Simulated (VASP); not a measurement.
# Cu (P6_3/mmc) in VASP: a series of runs, part 2 of 2

VASP 6.6.1.

## Step 3: Single point, LDA (10.90 Å³/atom)

This run uses another cell than the first one, of 10.90 Å³/atom.

INCAR

```
SYSTEM = Cu
ALGO = Normal
EDIFF = 1E-6
ENCUT = 820
GGA = CA
GGA_COMPAT = .False.
ISIF = 2
ISMEAR = -1
LASPH = .True.
LCHARG = .False.
LREAL = .False.
LWAVE = .False.
NBANDS = 46
NELM = 120
PREC = Accurate
SIGMA = 0.1
```

KPOINTS

```
k-points
0
Gamma
  19 19 5
  0 0 0
```

POSCAR

```
Cu
1.0
    2.4881180135      0.0000000000      0.0000000000
   -1.2440590068      2.1547734073      0.0000000000
    0.0000000000      0.0000000000      8.1293096459
Cu
4
Direct
    0.0000000000      1.0000000000      1.0000000000
    1.0000000000      1.0000000000      0.5000000000
    0.3333333333      0.6666666667      0.2500000000
    0.6666666667      0.3333333333      0.7500000000
```

Potentials or basis: VASP PAW LDA potentials, release 64 (Cu_sv_GW).

Command:

```sh
$ cat potpaw_LDA.64/Cu_sv_GW/POTCAR > POTCAR
$ mpirun -np 1 vasp_std > vasp.out
```

OUTCAR:

```text
SYSTEM = Cu
   EDIFF = 1E-6
   ENCUT = 820
   GGA = CA
   ISIF = 2
   ISMEAR = -1
   LASPH = .True.
   LREAL = .False.
   NELM = 120
   PREC = Accurate

 ion  position               nearest neighbor table
   1  0.000  0.000  0.000-   3 2.49   4 2.49   4 2.49   3 2.49   4 2.49   3 2.49
   2  0.000  0.000  0.500-   3 2.49   4 2.49   4 2.49   3 2.49   4 2.49   3 2.49
   3  0.333  0.667  0.250-   1 2.49   2 2.49   1 2.49   2 2.49   1 2.49   2 2.49
   4  0.667  0.333  0.750-   1 2.49   2 2.49   1 2.49   2 2.49   1 2.49   2 2.49

  LATTYP: Found a hexagonal cell.
 ALAT       =     2.4881180135
 C/A-ratio  =     3.2672524381

  Lattice vectors:

 A1 = (   2.4881180135,   0.0000000000,   0.0000000000)
 A2 = (  -1.2440590068,   2.1547734073,   0.0000000000)
 A3 = (   0.0000000000,   0.0000000000,   8.1293096459)

Analysis of symmetry for initial positions (statically):
=====================================================================
 Subroutine PRICEL returns:
 Original cell was already a primitive cell.

 Routine SETGRP: Setting up the symmetry group for a
 hexagonal supercell.

 Subroutine GETGRP returns: Found 24 space group operations
 (whereof 12 operations were pure point group operations)
 out of a pool of 24 trial point group operations.

The static configuration has the point symmetry D_3d.
 The point group associated with its full space group is D_6h.

Analysis of symmetry for dynamics (positions and initial velocities):
=====================================================================
 Subroutine PRICEL returns:
 Original cell was already a primitive cell.

 Routine SETGRP: Setting up the symmetry group for a
 hexagonal supercell.

 Subroutine GETGRP returns: Found 24 space group operations
 (whereof 12 operations were pure point group operations)
 out of a pool of 24 trial point group operations.

The dynamic configuration has the point symmetry D_3d.
 The point group associated with its full space group is D_6h.

 Subroutine INISYM returns: Found 24 space group operations
 (whereof 12 operations are pure point group operations),
 and found     1 'primitive' translations

----------------------------------------------------------------------------------------

                                     Primitive cell

  volume of cell :      43.5839

  direct lattice vectors                    reciprocal lattice vectors
     2.488118013  0.000000000  0.000000000     0.401910197  0.232042960  0.000000000
    -1.244059007  2.154773407  0.000000000     0.000000000  0.464085920  0.000000000
     0.000000000  0.000000000  8.129309646     0.000000000  0.000000000  0.123011675

  length of vectors
     2.488118013  2.488118014  8.129309646     0.464085920  0.464085920  0.123011675

  position of ions in fractional coordinates (direct lattice)
     0.000000000  0.000000000  0.000000000
     0.000000000  0.000000000  0.500000000
     0.333333333  0.666666667  0.250000000
     0.666666667  0.333333333  0.750000000

  ion indices of the primitive-cell ions
   primitive index   ion index
                 1           1
                 2           2
                 3           3
                 4           4

----------------------------------------------------------------------------------------
[... 24 lines left out ...]

 Following reciprocal coordinates:
            Coordinates               Weight
  0.000000  0.000000  0.000000      1.000000
  0.052632  0.000000  0.000000      6.000000
  0.105263  0.000000  0.000000      6.000000
  0.157895 -0.000000  0.000000      6.000000
  0.210526 -0.000000  0.000000      6.000000
  0.263158  0.000000  0.000000      6.000000
[... 16 lines left out ...]
  0.263158  0.105263  0.000000     12.000000
  0.315789  0.105263  0.000000     12.000000
 [... further k-points ...]
   k-points           NKPTS =    120   k-points in BZ     NKDIM =    120   number of bands    NBANDS=     46
   number of dos      NEDOS =    301   number of ions     NIONS =      4
   total plane-waves  NPLWV =  46080
   dimension x,y,z NGX =    24 NGY =   24 NGZ =   80
   dimension x,y,z NGXF=    48 NGYF=   48 NGZF=  160
   ions per type =               4
   NGX,Y,Z   is equivalent  to a cutoff of  16.04, 16.04, 16.36 a.u.
   NGXF,Y,Z  is equivalent  to a cutoff of  32.07, 32.07, 32.72 a.u.
 SYSTEM =  Cu
   PREC   = accura    normal or accurate (medium, high low for compatibility)
   ISTART =      0    job   : 0-new  1-cont  2-samecut
   ICHARG =      2    charge: 1-file 2-atom 10-const
   ISPIN  =      1    spin polarized calculation?
   LNONCOLLINEAR =      F non collinear calculations
   LSORBIT =      F    spin-orbit coupling
   LASPH  =      T    aspherical Exc in radial PAW
   ENCUT  =  820.0 eV  60.27 Ry    7.76 a.u.   5.81  5.81 18.98*2*pi/ulx,y,z
   NELM   =    120;   NELMIN=  2; NELMDL= -5     # of ELM steps
   EDIFF  = 0.1E-05   stopping-criterion for ELM
   LREAL  =      F    real-space projection
   EDIFFG = 0.1E-04   stopping-criterion for IOM
   NSW    =      0    number of steps for IOM
   IBRION =     -1    ionic relax: 0-MD 1-quasi-New 2-CG
   NFREE  =      0    steps in history (QN), initial steepest desc. (CG)
   ISIF   =      2    stress and relaxation
   ISYM   =      2    0-nonsym 1-usesym 2-fastsym
   POTIM  = 0.5000    time-step for ionic-motion
   TEBEG  =    0.0;   TEEND  =   0.0 temperature during run
   PSTRESS=    0.0 pullay stress
   NELECT =      76.0000    total number of electrons
   NUPDOWN=      -1.0000    fix difference up-down
   EMIN   =  10.00;   EMAX   =-10.00  energy-range for DOS
   EFERMI =   0.00;   METHOD = LEGACY
   ISMEAR =    -1;   SIGMA  =   0.10  broadening in eV -4-tet -1-fermi 0-gaus
   EFERMI_NEDOS =   21; number of points for ismear=-14 and -15
   IALGO  =     38    algorithm
   IMIX   =      4    mixing-type and parameters
     AMIX     =   0.40;   BMIX     =  1.00
     AMIX_MAG =   1.60;   BMIX_MAG =  1.00
  volume/ion in A,a.u.               =      10.90        73.53
  Fermi-wavevector in a.u.,A,eV,Ry     =   1.970474  3.723655 52.828239  3.882766
  Thomas-Fermi vector in A             =   2.993224
   LORBIT       =      0    0 simple, 1 ext, 2 COOP (PROOUT), +10 PAW based schemes
   GGA     = CA    functional components
   LHFCALC =     F    Hartree Fock is set to
   AEXX    =    0.0000 exact exchange contribution
   IVDW    =     0    specifies the selected vdW correction
   LEPSILON=     F    determine dielectric tensor
   LRPA    =     F    only Hartree local field effects (RPA)
 non-spin polarized calculation
  energy-cutoff  :      820.00
  volume of cell :       43.58
 maximum number of plane-waves:      2342
 NGX is ok and might be reduce to    24

 number of electron      76.0000000 magnetization

 Free energy of the ion-electron system (eV)
  ---------------------------------------------------
  ext. energy  EPLUGINS =         0.00000000
  ---------------------------------------------------
  free energy    TOTEN  =       -19.44517473 eV

  energy without entropy =      -19.40769882  energy(sigma->0) =      -19.42643678

 E-fermi :   8.2573     XC(G=0): -14.3544

 val. band max:        8.2489908516   @ k =   0.4211   0.1053   0.2000
 cond. band min:       8.2824713916   @ k =   0.1579   0.1579   0.4000
 fundamental gap:      0.0334805400
 Fermi energy:         8.2572540727

 k-point     1 :       0.0000    0.0000    0.0000
  band No.  band energies     occupation
      1    -103.4787      2.00000
      2    -103.4698      2.00000
      3    -103.4664      2.00000
      4    -103.4569      2.00000
      5     -61.5027      2.00000
      6     -61.4290      2.00000
[... 1165 lines left out ...]
     45      20.1406      0.00000
     46      22.6347      0.00000

 [... further k-points ...]

------------------------ aborting loop because EDIFF is reached ----------------------------------------

  FORCE on cell =-STRESS in cart. coord.  units (eV):
  Direction    XX          YY          ZZ          XY          YZ          ZX
  --------------------------------------------------------------------------------------
  -------------------------------------------------------------------------------------
  Total       -0.5720920     -0.5720920     -0.3083394      0.0000000      0.0000000      0.0000000
  in kB      -21.0305280    -21.0305280    -11.3347859      0.0000000      0.0000000      0.0000000
  external PRESSURE =     -17.7986140 kB  Pullay stress =       0.0000000 kB

 VOLUME and BASIS-vectors are now :
 -----------------------------------------------------------------------------
  energy-cutoff  :      820.00
  volume of cell :       43.58
      direct lattice vectors                 reciprocal lattice vectors
     2.488118013  0.000000000  0.000000000     0.401910197  0.232042960  0.000000000
    -1.244059007  2.154773407  0.000000000     0.000000000  0.464085920  0.000000000
     0.000000000  0.000000000  8.129309646     0.000000000  0.000000000  0.123011675

 POSITION                                       TOTAL-FORCE (eV/Angst)
 -----------------------------------------------------------------------------------
      0.00000      0.00000      0.00000         0.000000      0.000000     -0.000000
      0.00000      0.00000      4.06465         0.000000      0.000000     -0.000000
     -0.00000      1.43652      2.03233        -0.000000      0.000000      0.000000
      1.24406      0.71826      6.09698         0.000000     -0.000000     -0.000000
 -----------------------------------------------------------------------------------
    total drift:                               -0.000000      0.000000     -0.000000

  FREE ENERGIE OF THE ION-ELECTRON SYSTEM (eV)
  ---------------------------------------------------
  free  energy   TOTEN  =       -19.4451747343 eV

  energy  without entropy=      -19.4076988178  energy(sigma->0) =      -19.42643678
```

stdout:

```text
POSCAR found type information on POSCAR Cu
 POSCAR found :  1 types and       4 ions
 scaLAPACK will be used
 LDA part: xc-table for (Slater(with rela. corr.)+CA(PZ))
 , standard interpolation
 POSCAR, INCAR and KPOINTS ok, starting setup
 FFT: planning ... GRIDC
 FFT: planning ... GRID_SOFT
 FFT: planning ... GRID
 WAVECAR not read
 entering main loop
```

It took 11 min on 1 thread of AMD EPYC 7R43 (Zen 3), shared host; peak memory 0.42 GiB.

Results:

- Free energy: -19.4452 eV
- Pressure: -1.8 GPa
- Band gap on the k mesh: zero (bands 38 and 39 overlap by 5.53 eV)

Levels at points of the mesh, in eV from the Fermi level:
```csv
k point,band 36,band 37,band 38,band 39,band 40,band 41
"(0.00, 0.00, 0.00)",-2.10,-2.10,-1.77,-1.77,-1.30,4.11
```

The gap in the log of VASP goes by the Fermi energy; the results here count the filled bands.